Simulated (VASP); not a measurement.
Input of a VASP 6.6.1 run:

File INCAR:

```
PREC = Accurate
ENCUT = 520
EDIFF = 1E-7
ISMEAR = -1
SIGMA = 0.06122561905347299
LREAL = F
LASPH = T
NELM = 100
ALGO = Normal
ISIF = 2
LWAVE = F
LCHARG = F
GGA = PE
NBANDS = 22
```

KPOINTS

```
Automatic mesh
0
Gamma
  24 24 24
```

File POSCAR:

```
BaO3
1.0
    4.5387276004      0.0000000000      0.0000000000
    0.0000000000      4.5387276004      0.0000000000
    0.0000000000      0.0000000000      4.5387276004
Ba O
1 3
Direct
    0.0000000000      0.0000000000      0.0000000000
    0.5000000000      0.0000000000      0.0000000000
    0.0000000000      0.5000000000      0.0000000000
    0.0000000000      0.0000000000      0.5000000000
```

Potentials or basis: VASP PAW PBE potentials, release 64 (Ba_sv, O).

Command:

```sh
$ cat potpaw_PBE.64/Ba_sv/POTCAR potpaw_PBE.64/O/POTCAR > POTCAR
$ mpirun -np 1 vasp_std > vasp.out
```

Q: Predict the band gap on the k mesh.

A: Zero (bands 14 and 15 overlap by 1.51 eV).

Q: Estimate the pressure.

A: 3.3 GPa.

Caveat: the cell stands under pressure; spin-orbit coupling is left out, which moves the levels of the heavy elements.

Run time: the PBE single point behind this (4 atoms in its input) took 19 min (wall time) on one MPI rank of AMD EPYC (Zen 3). The host was shared with other jobs, which can slow a run.
